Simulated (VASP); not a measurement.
# SiGe in VASP: notebook

The runs below take SiGe through single point, with PBE+D3(BJ).

All numbers are computed with VASP 6.6.1; they aren't measurements. Logs are shortened: lines on timing, memory, paths and dates and some standing lists are left out, and cuts for length are marked.

## (1) The cell of the first run

The cell holds a slab with vacuum, 2 atoms: a = 3.921 Å, b = 3.921 Å, c = 17.588 Å, α = 90.00°, β = 90.00°, γ = 120.00°.

## (2) Single point, PBE+D3(BJ)

Contents of INCAR:

```
SYSTEM = SiGe
PREC = Accurate ; ENCUT = 410
EDIFF = 1E-6 ; ISMEAR = 0
SIGMA = 0.1 ; LREAL = .False.
LASPH = .True. ; NELM = 120
ALGO = Normal ; ISIF = 2
LWAVE = .False. ; LCHARG = .False.
LDIPOL = .True. ; IDIPOL = 3
DIPOL = 0.5 0.5 0.244 ; GGA = PE
IVDW = 12 ; NBANDS = 16
GGA_COMPAT = .False. ; NELMDL = -8
```

Contents of KPOINTS:

```
Automatic mesh
0
Gamma
  9 9 1
  0 0 0
```

Contents of POSCAR:

```
SiGe
1.0
    3.9205603917      0.0000000000      0.0000000000
   -1.9602801958      3.3953048963      0.0000000000
    0.0000000000      0.0000000000     17.5882210119
Si Ge
1 1
Direct
    0.3333333333      0.6666666667      0.2608689650
    0.6666666667      0.3333333333      0.2274249338
```

Potentials or basis: VASP PAW PBE potentials, release 64 (Si, Ge_d).

Command:

```sh
$ cat potpaw_PBE.64/Si/POTCAR potpaw_PBE.64/Ge_d/POTCAR > POTCAR
$ mpirun -np 1 vasp_std > vasp.out
```

OUTCAR:

```text
SYSTEM = SiGe
   PREC = Accurate
   ENCUT = 410
   EDIFF = 1E-6
   ISMEAR = 0
   LREAL = .False.
   LASPH = .True.
   NELM = 120
   ISIF = 2
   GGA = PE
   IVDW = 12
   NELMDL = -8
 IVDW          = 12

 ion  position               nearest neighbor table
   1  0.333  0.667  0.261-   2 2.34   2 2.34   2 2.34
   2  0.667  0.333  0.227-   1 2.34   1 2.34   1 2.34

  LATTYP: Found a hexagonal cell.
 ALAT       =     3.9205603917
 C/A-ratio  =     4.4861497477

  Lattice vectors:

 A1 = (   3.9205603917,   0.0000000000,   0.0000000000)
 A2 = (  -1.9602801958,   3.3953048963,   0.0000000000)
 A3 = (   0.0000000000,   0.0000000000,  17.5882210119)

Analysis of symmetry for initial positions (statically):
=====================================================================
 Subroutine PRICEL returns:
 Original cell was already a primitive cell.

 Routine SETGRP: Setting up the symmetry group for a
 hexagonal supercell.

 Subroutine GETGRP returns: Found  6 space group operations
 (whereof  6 operations were pure point group operations)
 out of a pool of 24 trial point group operations.

The static configuration has the point symmetry C_3v.

Analysis of symmetry for dynamics (positions and initial velocities):
=====================================================================
 Subroutine PRICEL returns:
 Original cell was already a primitive cell.

 Routine SETGRP: Setting up the symmetry group for a
 hexagonal supercell.

 Subroutine GETGRP returns: Found  6 space group operations
 (whereof  6 operations were pure point group operations)
 out of a pool of 24 trial point group operations.

The dynamic configuration has the point symmetry C_3v.

 Subroutine INISYM returns: Found  6 space group operations
 (whereof  6 operations are pure point group operations),
 and found     1 'primitive' translations

----------------------------------------------------------------------------------------

                                     Primitive cell

  volume of cell :     234.1256

  direct lattice vectors                    reciprocal lattice vectors
     3.920560392  0.000000000  0.000000000     0.255065577  0.147262180  0.000000000
    -1.960280196  3.395304896  0.000000000     0.000000000  0.294524360  0.000000000
     0.000000000  0.000000000 17.588221012     0.000000000  0.000000000  0.056856233

  length of vectors
     3.920560392  3.920560392 17.588221012     0.294524360  0.294524360  0.056856233

  position of ions in fractional coordinates (direct lattice)
     0.333333333  0.666666667  0.260868965
     0.666666667  0.333333333  0.227424934

  ion indices of the primitive-cell ions
   primitive index   ion index
                 1           1
                 2           2

----------------------------------------------------------------------------------------

 KPOINTS: Automatic mesh

Automatic generation of k-mesh.
 Grid dimensions read from file:
 generate k-points for:    9    9    1

 Generating k-lattice:

  Cartesian coordinates                     Fractional coordinates (reciprocal lattice)
     0.028340620  0.016362464  0.000000000     0.111111111  0.000000000  0.000000000
     0.000000000  0.032724929  0.000000000     0.000000000  0.111111111  0.000000000
     0.000000000  0.000000000  0.056856233     0.000000000  0.000000000  1.000000000

  Length of vectors
     0.032724929  0.032724929  0.056856233

  Shift w.r.t. Gamma in fractional coordinates (k-lattice)
     0.000000000  0.000000000  0.000000000

 Subroutine IBZKPT returns following result:
 ===========================================

 Found     12 irreducible k-points:

 Following reciprocal coordinates:
            Coordinates               Weight
  0.000000  0.000000  0.000000      1.000000
  0.111111  0.000000  0.000000      6.000000
  0.222222  0.000000  0.000000      6.000000
  0.333333  0.000000  0.000000      6.000000
  0.444444  0.000000  0.000000      6.000000
  0.111111  0.111111  0.000000      6.000000
  0.222222  0.111111  0.000000     12.000000
  0.333333  0.111111  0.000000     12.000000
  0.444444  0.111111  0.000000      6.000000
  0.222222  0.222222  0.000000      6.000000
  0.333333  0.222222  0.000000     12.000000
  0.333333  0.333333  0.000000      2.000000
   k-points           NKPTS =     12   k-points in BZ     NKDIM =     12   number of bands    NBANDS=     16
   number of dos      NEDOS =    301   number of ions     NIONS =      2
   total plane-waves  NPLWV =  94080
   dimension x,y,z NGX =    28 NGY =   28 NGZ =  120
   dimension x,y,z NGXF=    56 NGYF=   56 NGZF=  240
   ions per type =               1   1
   NGX,Y,Z   is equivalent  to a cutoff of  11.87, 11.87, 11.34 a.u.
   NGXF,Y,Z  is equivalent  to a cutoff of  23.75, 23.75, 22.69 a.u.
 SYSTEM =  SiGe
   PREC   = accura    normal or accurate (medium, high low for compatibility)
   ISTART =      0    job   : 0-new  1-cont  2-samecut
   ICHARG =      2    charge: 1-file 2-atom 10-const
   ISPIN  =      1    spin polarized calculation?
   LNONCOLLINEAR =      F non collinear calculations
   LSORBIT =      F    spin-orbit coupling
   LASPH  =      T    aspherical Exc in radial PAW
   ENCUT  =  410.0 eV  30.13 Ry    5.49 a.u.   6.47  6.47 29.04*2*pi/ulx,y,z
   NELM   =    120;   NELMIN=  2; NELMDL= -8     # of ELM steps
   EDIFF  = 0.1E-05   stopping-criterion for ELM
   LREAL  =      F    real-space projection
   EDIFFG = 0.1E-04   stopping-criterion for IOM
   NSW    =      0    number of steps for IOM
   IBRION =     -1    ionic relax: 0-MD 1-quasi-New 2-CG
   NFREE  =      0    steps in history (QN), initial steepest desc. (CG)
   ISIF   =      2    stress and relaxation
   ISYM   =      2    0-nonsym 1-usesym 2-fastsym
   POTIM  = 0.5000    time-step for ionic-motion
   TEBEG  =    0.0;   TEEND  =   0.0 temperature during run
   PSTRESS=    0.0 pullay stress
   NELECT =      18.0000    total number of electrons
   NUPDOWN=      -1.0000    fix difference up-down
   EMIN   =  10.00;   EMAX   =-10.00  energy-range for DOS
   EFERMI =   0.00;   METHOD = LEGACY
   ISMEAR =     0;   SIGMA  =   0.10  broadening in eV -4-tet -1-fermi 0-gaus
   EFERMI_NEDOS =   21; number of points for ismear=-14 and -15
   IALGO  =     38    algorithm
   IMIX   =      4    mixing-type and parameters
     AMIX     =   0.40;   BMIX     =  1.00
     AMIX_MAG =   1.60;   BMIX_MAG =  1.00
  volume/ion in A,a.u.               =     117.06       789.98
  Fermi-wavevector in a.u.,A,eV,Ry     =   0.696118  1.315472  6.593110  0.484580
  Thomas-Fermi vector in A             =   1.779079
   LORBIT       =      0    0 simple, 1 ext, 2 COOP (PROOUT), +10 PAW based schemes
   GGA     = PE    functional components
   LHFCALC =     F    Hartree Fock is set to
   AEXX    =    0.0000 exact exchange contribution
   IVDW    =    12    specifies the selected vdW correction
   LEPSILON=     F    determine dielectric tensor
   LRPA    =     F    only Hartree local field effects (RPA)
 non-spin polarized calculation
 Gauss-broadening in eV      SIGMA  =   0.10
  energy-cutoff  :      410.00
  volume of cell :      234.13
 maximum number of plane-waves:      4463
 NGX is ok and might be reduce to    28
   NGX = 13   NGY = 13   NGZ = 59

 dipolmoment           0.000000      0.000000     -0.000005 electrons x Angstroem

 number of electron      18.0000001 magnetization

 dipolmoment           0.000000      0.000000      0.007437 electrons x Angstroem

 Free energy of the ion-electron system (eV)
  ---------------------------------------------------
  ext. energy  EPLUGINS =         0.00000000
  ---------------------------------------------------
  free energy    TOTEN  =        -8.76334810 eV

  energy without entropy =       -8.76056379  energy(sigma->0) =       -8.76195595

 E-fermi :  -2.7325     XC(G=0):  -2.5400

 val. band max:       -2.7350767180   @ k =   0.3333   0.3333   0.0000
 cond. band min:      -2.7299791873   @ k =   0.3333   0.3333   0.0000
 fundamental gap:      0.0050975306
 Fermi energy:        -2.7325279528

 k-point     1 :       0.0000    0.0000    0.0000
  band No.  band energies     occupation
      1     -27.1291      2.00000
      2     -27.0971      2.00000
      3     -27.0971      2.00000
      4     -27.0526      2.00000
      5     -27.0526      2.00000
      6     -14.0295      2.00000
[... 8 lines left out ...]
     15       1.8449      0.00000
     16       2.9576      0.00000

 k-point     2 :       0.1111    0.0000    0.0000
  band No.  band energies     occupation
      1     -27.1283      2.00000
      2     -27.0976      2.00000
      3     -27.0971      2.00000
      4     -27.0527      2.00000
      5     -27.0515      2.00000
      6     -13.8888      2.00000
[... 8 lines left out ...]
     15       1.9666      0.00000
     16       2.8898      0.00000

 k-point     3 :       0.2222    0.0000    0.0000
  band No.  band energies     occupation
      1     -27.1264      2.00000
      2     -27.0988      2.00000
      3     -27.0971      2.00000
      4     -27.0531      2.00000
      5     -27.0488      2.00000
      6     -13.4734      2.00000
[... 8 lines left out ...]
     15       2.5558      0.00000
     16       2.9166      0.00000

 k-point     4 :       0.3333    0.0000    0.0000
  band No.  band energies     occupation
      1     -27.1243      2.00000
      2     -27.1001      2.00000
      3     -27.0972      2.00000
      4     -27.0534      2.00000
      5     -27.0456      2.00000
      6     -12.8157      2.00000
[... 8 lines left out ...]
     15       3.7801      0.00000
     16       4.5287      0.00000

 k-point     5 :       0.4444    0.0000    0.0000
  band No.  band energies     occupation
      1     -27.1229      2.00000
      2     -27.1010      2.00000
      3     -27.0972      2.00000
      4     -27.0535      2.00000
      5     -27.0434      2.00000
      6     -12.0812      2.00000
[... 8 lines left out ...]
     15       4.2331      0.00000
     16       4.5335      0.00000

 k-point     6 :       0.1111    0.1111    0.0000
  band No.  band energies     occupation
      1     -27.1270      2.00000
      2     -27.0984      2.00000
      3     -27.0972      2.00000
      4     -27.0529      2.00000
      5     -27.0497      2.00000
      6     -13.6105      2.00000
[... 8 lines left out ...]
     15       2.6778      0.00000
     16       2.7922      0.00000

 k-point     7 :       0.2222    0.1111    0.0000
  band No.  band energies     occupation
      1     -27.1249      2.00000
      2     -27.0996      2.00000
      3     -27.0973      2.00000
      4     -27.0529      2.00000
      5     -27.0470      2.00000
      6     -13.0693      2.00000
[... 8 lines left out ...]
     15       3.1340      0.00000
     16       3.6495      0.00000

 k-point     8 :       0.3333    0.1111    0.0000
  band No.  band energies     occupation
      1     -27.1232      2.00000
      2     -27.1006      2.00000
      3     -27.0974      2.00000
      4     -27.0529      2.00000
      5     -27.0446      2.00000
      6     -12.3323      2.00000
[... 8 lines left out ...]
     15       4.0260      0.00000
     16       4.3781      0.00000

 k-point     9 :       0.4444    0.1111    0.0000
  band No.  band energies     occupation
      1     -27.1224      2.00000
      2     -27.1010      2.00000
      3     -27.0975      2.00000
      4     -27.0529      2.00000
      5     -27.0437      2.00000
      6     -11.8138      2.00000
[... 8 lines left out ...]
     15       4.8889      0.00000
     16       5.0152      0.00000

 k-point    10 :       0.2222    0.2222    0.0000
  band No.  band energies     occupation
      1     -27.1232      2.00000
      2     -27.1003      2.00000
      3     -27.0977      2.00000
      4     -27.0521      2.00000
      5     -27.0456      2.00000
      6     -12.4288      2.00000
[... 8 lines left out ...]
     15       3.6367      0.00000
     16       3.9058      0.00000

 k-point    11 :       0.3333    0.2222    0.0000
  band No.  band energies     occupation
      1     -27.1220      2.00000
      2     -27.1007      2.00000
      3     -27.0980      2.00000
      4     -27.0513      2.00000
      5     -27.0451      2.00000
      6     -11.6935      2.00000
[... 8 lines left out ...]
     15       4.6141      0.00000
     16       4.7358      0.00000

 k-point    12 :       0.3333    0.3333    0.0000
  band No.  band energies     occupation
      1     -27.1215      2.00000
      2     -27.1006      2.00000
      3     -27.0984      2.00000
      4     -27.0500      2.00000
      5     -27.0461      2.00000
      6     -11.2370      2.00000
[... 8 lines left out ...]
     15       4.2270      0.00000
     16       4.4246      0.00000

------------------------ aborting loop because EDIFF is reached ----------------------------------------

 vacuum level on the upper side and lower side of the slab       (xc-potential included)        -0.066        -0.155

 Edisp (eV)   -0.34525

 E8    (eV) :    -0.1590

  FORCE on cell =-STRESS in cart. coord.  units (eV):
  Direction    XX          YY          ZZ          XY          YZ          ZX
  --------------------------------------------------------------------------------------
  -------------------------------------------------------------------------------------
  Total      -0.08030    -0.08030    -0.06775    -0.00000     0.00000     0.00000
  in kB      -0.54950    -0.54950    -0.46361    -0.00000     0.00000     0.00000
  external pressure =       -0.52 kB  Pullay stress =        0.00 kB

 VOLUME and BASIS-vectors are now :
 -----------------------------------------------------------------------------
  energy-cutoff  :      410.00
  volume of cell :      234.13
      direct lattice vectors                 reciprocal lattice vectors
     3.920560392  0.000000000  0.000000000     0.255065577  0.147262180  0.000000000
    -1.960280196  3.395304896  0.000000000     0.000000000  0.294524360  0.000000000
     0.000000000  0.000000000 17.588221012     0.000000000  0.000000000  0.056856233

 POSITION                                       TOTAL-FORCE (eV/Angst)
 -----------------------------------------------------------------------------------
     -0.00000      2.26354      4.58822        -0.000000      0.000000     -0.006955
      1.96028      1.13177      4.00000         0.000000     -0.000000      0.006955
 -----------------------------------------------------------------------------------
    total drift:                               -0.000002      0.000001     -0.000379

  FREE ENERGIE OF THE ION-ELECTRON SYSTEM (eV)
  ---------------------------------------------------
  free  energy   TOTEN  =        -9.1086000974 eV

  energy  without entropy=       -9.1058157853  energy(sigma->0) =       -9.10720794

 vacuum level on the upper side and lower side of the slab         1.781         1.701
```

It took 60 s on 1 thread of Intel Xeon 8481C, shared host; peak memory 0.3 GiB.

What came out:

- Free energy: -9.1086 eV
- Largest force: 0.007 eV/Å
- Band gap on the k mesh: 0.01 eV
- Dispersion energy per atom: -0.173 eV

Forces in eV/Å, atoms in the order of the input:
```
Si   0.000  0.000 -0.007
Ge   0.000  0.000  0.007
```

Caveat: semilocal functionals underestimate gaps, and a narrow one can read as zero.

(Part 1 of 2 ends here.)
